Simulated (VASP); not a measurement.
# Be4ZnSe (Cmmm) in VASP: a series of runs

Runs on Be4ZnSe. Level: PBE. Tasks: single point.

All numbers are computed with VASP 6.6.1; they aren't measurements. Logs are shortened: lines on timing, memory, paths and dates and some standing lists are left out, and cuts for length are marked.

**1. The cell of the first run**

It takes space group Cmmm (No. 65, orthorhombic). Conventional cell: a = 6.916 Å, b = 7.282 Å, c = 3.592 Å, α = 90.00°, β = 90.00°, γ = 90.00°. Within 2.8 Å of Be (site symmetry m2m) lie 1 Zn at 2.10 Å and 2 Se at 2.37 Å. Within 2.8 Å of Be (site symmetry 2mm) lie 2 Zn at 2.15 Å and 1 Se at 2.28 Å and 1 Be at 2.36 Å. Zn (site symmetry mmm) has 6 Be at 2.10 to 2.15 Å within 2.8 Å. Se (site symmetry mmm) has 6 Be at 2.28 to 2.37 Å within 3.0 Å.

The cell was generated, and may not be a known phase.

**2. Single point, PBE**

The input, INCAR:

```
SYSTEM = Be4ZnSe
PREC = Accurate
ENCUT = 600
EDIFF = 1E-6
ISMEAR = 0
SIGMA = 0.2
LREAL = .FALSE.
LASPH = .TRUE.
NELM = 120
ALGO = Normal
ISIF = 2
LWAVE = .FALSE.
LCHARG = .FALSE.
GGA = PE
NBANDS = 22
GGA_COMPAT = .FALSE.
```

The input, KPOINTS:

```
Automatic mesh
0
G
  4 4 5
  0 0 0
```

The input, POSCAR:

```
Be4ZnSe
1.0
    3.4582290308     -3.6409840314      0.0000000000
    3.4582290308      3.6409840314      0.0000000000
    0.0000000000      0.0000000000      3.5924827175
Be Zn Se
4 1 1
Direct
    0.2114062091      0.7885937909      0.5000000000
    0.7885937909      0.2114062091      0.5000000000
    0.3291689224      0.3291689224      0.0000000000
    0.6708310776      0.6708310776      0.0000000000
    0.5000000000      0.5000000000      0.5000000000
    0.0000000000      0.0000000000      0.0000000000
```

Potentials or basis: VASP PAW PBE potentials, release 64 (Be, Zn, Se).

Run with:

```bash
cat potpaw_PBE.64/Be/POTCAR potpaw_PBE.64/Zn/POTCAR potpaw_PBE.64/Se/POTCAR > POTCAR
mpirun -np 1 vasp_std > vasp.out
```

OUTCAR:

```text
SYSTEM = Be4ZnSe
   PREC = Accurate
   ENCUT = 600
   EDIFF = 1E-6
   ISMEAR = 0
   LREAL = .FALSE.
   LASPH = .TRUE.
   NELM = 120
   ISIF = 2
   GGA = PE

 ion  position               nearest neighbor table
   1  0.211  0.789  0.500-   5 2.10   6 2.37   6 2.37
   2  0.789  0.211  0.500-   5 2.10   6 2.37   6 2.37
   3  0.329  0.329  0.000-   5 2.15   5 2.15   6 2.28   4 2.36
   4  0.671  0.671  0.000-   5 2.15   5 2.15   6 2.28   3 2.36
   5  0.500  0.500  0.500-   1 2.10   2 2.10   3 2.15   4 2.15   3 2.15   4 2.15
   6  0.000  0.000  0.000-   3 2.28   4 2.28   1 2.37   2 2.37   1 2.37   2 2.37

  LATTYP: Found a base centered orthorhombic cell.
 ALAT       =     6.9164580616
 B/A-ratio  =     1.0528464133
 C/A-ratio  =     0.5194107570

  Lattice vectors:

 A1 = (   3.4582290308,  -3.6409840314,   0.0000000000)
 A2 = (   3.4582290308,   3.6409840314,   0.0000000000)
 A3 = (   0.0000000000,   0.0000000000,   3.5924827175)

Analysis of symmetry for initial positions (statically):
=====================================================================
 Subroutine PRICEL returns:
 Original cell was already a primitive cell.

 Routine SETGRP: Setting up the symmetry group for a
 base centered orthorhombic supercell.

 Subroutine GETGRP returns: Found  8 space group operations
 (whereof  8 operations were pure point group operations)
 out of a pool of  8 trial point group operations.

The static configuration has the point symmetry D_2h.

Analysis of symmetry for dynamics (positions and initial velocities):
=====================================================================
 Subroutine PRICEL returns:
 Original cell was already a primitive cell.

 Routine SETGRP: Setting up the symmetry group for a
 base centered orthorhombic supercell.

 Subroutine GETGRP returns: Found  8 space group operations
 (whereof  8 operations were pure point group operations)
 out of a pool of  8 trial point group operations.

The dynamic configuration has the point symmetry D_2h.

 Subroutine INISYM returns: Found  8 space group operations
 (whereof  8 operations are pure point group operations),
 and found     1 'primitive' translations

----------------------------------------------------------------------------------------

                                     Primitive cell

  volume of cell :      90.4685

  direct lattice vectors                    reciprocal lattice vectors
     3.458229031 -3.640984031  0.000000000     0.144582674 -0.137325513  0.000000000
     3.458229031  3.640984031  0.000000000     0.144582674  0.137325513  0.000000000
     0.000000000  0.000000000  3.592482717     0.000000000  0.000000000  0.278359029

  length of vectors
     5.021564771  5.021564771  3.592482717     0.199405231  0.199405231  0.278359029

  position of ions in fractional coordinates (direct lattice)
     0.211406209  0.788593791  0.500000000
     0.788593791  0.211406209  0.500000000
     0.329168922  0.329168922  0.000000000
     0.670831078  0.670831078  0.000000000
     0.500000000  0.500000000  0.500000000
     0.000000000  0.000000000  0.000000000

  ion indices of the primitive-cell ions
   primitive index   ion index
                 1           1
                 2           2
                 3           3
                 4           4
                 5           5
                 6           6

----------------------------------------------------------------------------------------

 KPOINTS: Automatic mesh

Automatic generation of k-mesh.
 Grid dimensions read from file:
 generate k-points for:    4    4    5

 Generating k-lattice:

  Cartesian coordinates                     Fractional coordinates (reciprocal lattice)
     0.036145668 -0.034331378  0.000000000     0.250000000  0.000000000  0.000000000
     0.036145668  0.034331378  0.000000000     0.000000000  0.250000000  0.000000000
     0.000000000  0.000000000  0.055671806     0.000000000  0.000000000  0.200000000

  Length of vectors
     0.049851308  0.049851308  0.055671806

  Shift w.r.t. Gamma in fractional coordinates (k-lattice)
     0.000000000  0.000000000  0.000000000

 Subroutine IBZKPT returns following result:
 ===========================================

 Found     21 irreducible k-points:

 Following reciprocal coordinates:
            Coordinates               Weight
  0.000000  0.000000  0.000000      1.000000
  0.250000 -0.000000  0.000000      4.000000
  0.500000 -0.000000  0.000000      2.000000
  0.250000  0.250000  0.000000      2.000000
  0.500000  0.250000  0.000000      4.000000
 -0.250000  0.250000  0.000000      2.000000
[... 13 lines left out ...]
 -0.250000  0.250000  0.400000      4.000000
  0.500000  0.500000  0.400000      2.000000
   k-points           NKPTS =     21   k-points in BZ     NKDIM =     21   number of bands    NBANDS=     22
   number of dos      NEDOS =    301   number of ions     NIONS =      6
   total plane-waves  NPLWV =  48000
   dimension x,y,z NGX =    40 NGY =   40 NGZ =   30
   dimension x,y,z NGXF=    80 NGYF=   80 NGZF=   60
   ions per type =               4   1   1
   NGX,Y,Z   is equivalent  to a cutoff of  13.24, 13.24, 13.88 a.u.
   NGXF,Y,Z  is equivalent  to a cutoff of  26.49, 26.49, 27.77 a.u.
 SYSTEM =  Be4ZnSe
   PREC   = accura    normal or accurate (medium, high low for compatibility)
   ISTART =      0    job   : 0-new  1-cont  2-samecut
   ICHARG =      2    charge: 1-file 2-atom 10-const
   ISPIN  =      1    spin polarized calculation?
   LNONCOLLINEAR =      F non collinear calculations
   LSORBIT =      F    spin-orbit coupling
   LASPH  =      T    aspherical Exc in radial PAW
   ENCUT  =  600.0 eV  44.10 Ry    6.64 a.u.  10.03 10.03  7.18*2*pi/ulx,y,z
   NELM   =    120;   NELMIN=  2; NELMDL= -5     # of ELM steps
   EDIFF  = 0.1E-05   stopping-criterion for ELM
   LREAL  =      F    real-space projection
[... 7 lines left out ...]
   TEBEG  =    0.0;   TEEND  =   0.0 temperature during run
   PSTRESS=    0.0 pullay stress
   NELECT =      26.0000    total number of electrons
   NUPDOWN=      -1.0000    fix difference up-down
   EMIN   =  10.00;   EMAX   =-10.00  energy-range for DOS
   EFERMI =   0.00;   METHOD = LEGACY
   ISMEAR =     0;   SIGMA  =   0.20  broadening in eV -4-tet -1-fermi 0-gaus
   EFERMI_NEDOS =   21; number of points for ismear=-14 and -15
   IALGO  =     38    algorithm
   IMIX   =      4    mixing-type and parameters
     AMIX     =   0.40;   BMIX     =  1.00
     AMIX_MAG =   1.60;   BMIX_MAG =  1.00
  volume/ion in A,a.u.               =      15.08       101.75
  Fermi-wavevector in a.u.,A,eV,Ry     =   1.080356  2.041577 15.880299  1.167169
  Thomas-Fermi vector in A             =   2.216345
   LORBIT       =      0    0 simple, 1 ext, 2 COOP (PROOUT), +10 PAW based schemes
   GGA     = PE    functional components
   LHFCALC =     F    Hartree Fock is set to
   AEXX    =    0.0000 exact exchange contribution
   IVDW    =     0    specifies the selected vdW correction
   LEPSILON=     F    determine dielectric tensor
   LRPA    =     F    only Hartree local field effects (RPA)
 non-spin polarized calculation
 Gauss-broadening in eV      SIGMA  =   0.20
  energy-cutoff  :      600.00
  volume of cell :       90.47
 maximum number of plane-waves:      3040
   NGX = 21   NGY = 21   NGZ = 15

 number of electron      26.0000012 magnetization

 Free energy of the ion-electron system (eV)
  ---------------------------------------------------
  ext. energy  EPLUGINS =         0.00000000
  ---------------------------------------------------
  free energy    TOTEN  =       -15.78934657 eV

  energy without entropy =      -15.75896497  energy(sigma->0) =      -15.77415577

 E-fermi :   4.0997     XC(G=0):  -9.4777

 val. band max:        4.0334035899   @ k =   0.0000   0.0000   0.2000
 cond. band min:       4.1830735255   @ k =   0.0000   0.0000   0.0000
 fundamental gap:      0.1496699356
 Fermi energy:         4.0997366918

 k-point     1 :       0.0000    0.0000    0.0000
  band No.  band energies     occupation
      1     -11.5525      2.00000
      2      -4.6484      2.00000
      3      -4.2091      2.00000
      4      -4.1663      2.00000
      5      -4.0004      2.00000
      6      -3.9569      2.00000
[... 14 lines left out ...]
     21       9.3413      0.00000
     22      10.1145      0.00000

 k-point     2 :       0.2500   -0.0000    0.0000
  band No.  band energies     occupation
      1     -11.5242      2.00000
      2      -4.7040      2.00000
      3      -4.2642      2.00000
      4      -4.1689      2.00000
      5      -4.0027      2.00000
      6      -3.9622      2.00000
[... 14 lines left out ...]
     21       9.4033      0.00000
     22       9.9973      0.00000

 k-point     3 :       0.5000   -0.0000    0.0000
  band No.  band energies     occupation
      1     -11.4953      2.00000
      2      -4.8012      2.00000
      3      -4.3339      2.00000
      4      -4.1716      2.00000
      5      -4.0049      2.00000
      6      -3.9964      2.00000
[... 14 lines left out ...]
     21       9.7667      0.00000
     22      10.3709      0.00000

 k-point     4 :       0.2500    0.2500    0.0000
  band No.  band energies     occupation
      1     -11.4977      2.00000
      2      -4.6958      2.00000
      3      -4.1966      2.00000
      4      -4.1714      2.00000
      5      -4.0029      2.00000
      6      -3.9424      2.00000
[... 14 lines left out ...]
     21       9.6228      0.00000
     22       9.9727      0.00000

 k-point     5 :       0.5000    0.2500    0.0000
  band No.  band energies     occupation
      1     -11.4721      2.00000
      2      -4.7003      2.00000
      3      -4.2550      2.00000
      4      -4.1712      2.00000
      5      -4.0052      2.00000
      6      -3.9469      2.00000
[... 14 lines left out ...]
     21       9.5396      0.00000
     22       9.6838      0.00000

 k-point     6 :      -0.2500    0.2500    0.0000
  band No.  band energies     occupation
      1     -11.4992      2.00000
      2      -4.6962      2.00000
      3      -4.2917      2.00000
      4      -4.1686      2.00000
      5      -4.0051      2.00000
      6      -3.9433      2.00000
[... 14 lines left out ...]
     21       9.7348      0.00000
     22      10.3911      0.00000

 k-point     7 :       0.5000    0.5000    0.0000
  band No.  band energies     occupation
      1     -11.4485      2.00000
      2      -4.6285      2.00000
      3      -4.1710      2.00000
      4      -4.1560      2.00000
      5      -4.0054      2.00000
      6      -3.8964      2.00000
[... 249 lines left out ...]
      6      -3.8967      2.00000
[... 14 lines left out ...]
     21       9.9526      0.00000
     22      11.1638      0.00000

 k-point    18 :       0.2500    0.2500    0.4000
  band No.  band energies     occupation
      1     -10.9079      2.00000
      2      -4.3026      2.00000
      3      -4.1954      2.00000
      4      -4.1743      2.00000
      5      -3.8965      2.00000
      6      -3.8942      2.00000
[... 14 lines left out ...]
     21       9.0454      0.00000
     22      11.7678      0.00000

 k-point    19 :       0.5000    0.2500    0.4000
  band No.  band energies     occupation
      1     -10.8872      2.00000
      2      -4.2997      2.00000
      3      -4.2197      2.00000
      4      -4.1740      2.00000
      5      -3.9164      2.00000
      6      -3.8878      2.00000
[... 14 lines left out ...]
     21       9.5568      0.00000
     22      10.2772      0.00000

 k-point    20 :      -0.2500    0.2500    0.4000
  band No.  band energies     occupation
      1     -10.9078      2.00000
      2      -4.2940      2.00000
      3      -4.2261      2.00000
      4      -4.1398      2.00000
      5      -3.9420      2.00000
      6      -3.8971      2.00000
[... 14 lines left out ...]
     21      10.0334      0.00000
     22      10.2690      0.00000

 k-point    21 :       0.5000    0.5000    0.4000
  band No.  band energies     occupation
      1     -10.8671      2.00000
      2      -4.3047      2.00000
      3      -4.2446      2.00000
      4      -4.2108      2.00000
      5      -3.9309      2.00000
      6      -3.8752      2.00000
[... 14 lines left out ...]
     21       9.0248      0.00000
     22       9.4366      0.00000

------------------------ aborting loop because EDIFF is reached ----------------------------------------

  FORCE on cell =-STRESS in cart. coord.  units (eV):
  Direction    XX          YY          ZZ          XY          YZ          ZX
  --------------------------------------------------------------------------------------
  -------------------------------------------------------------------------------------
  Total        0.1498261      0.3718047      0.4532477      0.0000000      0.0000000      0.0000000
  in kB        2.6533891      6.5845827      8.0269207      0.0000000      0.0000000      0.0000000
  external PRESSURE =       5.7549642 kB  Pullay stress =       0.0000000 kB

 VOLUME and BASIS-vectors are now :
 -----------------------------------------------------------------------------
  energy-cutoff  :      600.00
  volume of cell :       90.47
      direct lattice vectors                 reciprocal lattice vectors
     3.458229031 -3.640984031  0.000000000     0.144582674 -0.137325513  0.000000000
     3.458229031  3.640984031  0.000000000     0.144582674  0.137325513  0.000000000
     0.000000000  0.000000000  3.592482717     0.000000000  0.000000000  0.278359029

 POSITION                                       TOTAL-FORCE (eV/Angst)
 -----------------------------------------------------------------------------------
      3.45823      2.10153      1.79624         0.000000      0.011642      0.000000
      3.45823     -2.10153      1.79624         0.000000     -0.011642      0.000000
      2.27668      0.00000      0.00000        -0.009751     -0.000000      0.000000
      4.63978      0.00000      0.00000         0.009751     -0.000000      0.000000
      3.45823      0.00000      1.79624         0.000000     -0.000000      0.000000
      0.00000      0.00000      0.00000         0.000000     -0.000000      0.000000
 -----------------------------------------------------------------------------------
    total drift:                                0.000000      0.000000     -0.000000

  FREE ENERGIE OF THE ION-ELECTRON SYSTEM (eV)
  ---------------------------------------------------
  free  energy   TOTEN  =       -15.7893465680 eV

  energy  without entropy=      -15.7589649684  energy(sigma->0) =      -15.77415577
```

Run time: 17 s. Hardware: 1 thread of Intel Xeon 6975P-C (Granite Rapids), shared host; peak memory 0.23 GiB.

What came out:

```
Free energy            : -15.7893 eV
Pressure               : 0.6 GPa
Largest force          : 0.012 eV/Å
Band gap on the k mesh : zero (bands 13 and 14 overlap by 0.79 eV)
```

Forces on the atoms (eV/Å):
```
Be   0.000  0.012  0.000
Be   0.000 -0.012  0.000
Be  -0.010  0.000  0.000
Be   0.010  0.000  0.000
Zn   0.000  0.000  0.000
Se   0.000  0.000  0.000
```

Stress tensor (GPa, compression positive):
```
0.27 0.00 0.00
0.00 0.66 0.00
0.00 0.00 0.80
```

Caveat: semilocal functionals underestimate gaps, and a narrow one can read as zero.

**3. Single point, PBE**

This run uses another cell than the first one, of 15.17 Å³/atom.

The input, INCAR:

```
SYSTEM = Be4ZnSe
ALGO = Normal
EDIFF = 1E-6
ENCUT = 600
GGA = PE
GGA_COMPAT = .FALSE.
ISIF = 2
ISMEAR = 0
LASPH = .TRUE.
LCHARG = .TRUE.
LELF = .TRUE.
LREAL = .FALSE.
LVHAR = .TRUE.
LWAVE = .FALSE.
NBANDS = 22
NELM = 120
PREC = Accurate
SIGMA = 0.2
```

The input, KPOINTS:

```
k-points
0
G
  4 4 5
  0 0 0
```

The input, POSCAR:

```
Be4ZnSe
1.0
    3.6430957343     -3.4658571583      0.0000000000
    3.6430957343      3.4658571583      0.0000000000
    0.0000000000      0.0000000000      3.6044315797
Be Zn Se
4 1 1
Direct
    0.1714511937      0.8285488063      0.5000000000
    0.8285488063      0.1714511937      0.5000000000
    0.2887874123      0.2887874123      0.0000000000
    0.7112125877      0.7112125877      0.0000000000
    0.0000000000      0.0000000000      0.0000000000
    0.5000000000      0.5000000000      0.5000000000
```

Potentials or basis: VASP PAW PBE potentials, release 64 (Be, Zn, Se).

Run with:

```bash
cat potpaw_PBE.64/Be/POTCAR potpaw_PBE.64/Zn/POTCAR potpaw_PBE.64/Se/POTCAR > POTCAR
mpirun -np 1 vasp_std > vasp.out
```

It took 18 s on 1 thread of Intel Xeon 6975P-C (Granite Rapids), shared host; peak memory 0.23 GiB.

Results (log left out):

| Item | Value |
| --- | --- |
| Free energy | -15.7901 eV |
| Pressure | 0.1 GPa |
| Largest force | 0.054 eV/Å |
| Band gap on the k mesh | zero (bands 13 and 14 overlap by 0.74 eV) |

Forces in eV/Å, atoms in the order of the input:
```
Be   0.000  0.054  0.000
Be   0.000 -0.054  0.000
Be   0.001  0.000  0.000
Be  -0.001  0.000  0.000
Zn   0.000  0.000  0.000
Se   0.000  0.000  0.000
```

Stress tensor (GPa, compression positive):
```
 0.49  0.00  0.00
 0.00 -0.14  0.00
 0.00  0.00  0.03
```

Levels at points of the mesh, in eV from the Fermi level:
| k point | band 11 | band 12 | band 13 | band 14 | band 15 | band 16 |
| --- | --- | --- | --- | --- | --- | --- |
| (0.00, 0.00, 0.00) | -2.08 | -1.90 | 0.07 | 0.16 | 1.03 | 1.24 |
| (0.50, 0.00, 0.00) | -4.07 | -2.11 | 0.18 | 0.63 | 1.32 | 2.46 |
| (0.50, 0.50, 0.00) | -1.77 | -0.55 | 0.50 | 0.74 | 2.15 | 2.42 |

Caveat: semilocal functionals underestimate gaps, and a narrow one can read as zero.

The gap in the log of VASP goes by the Fermi energy; the results here count the filled bands.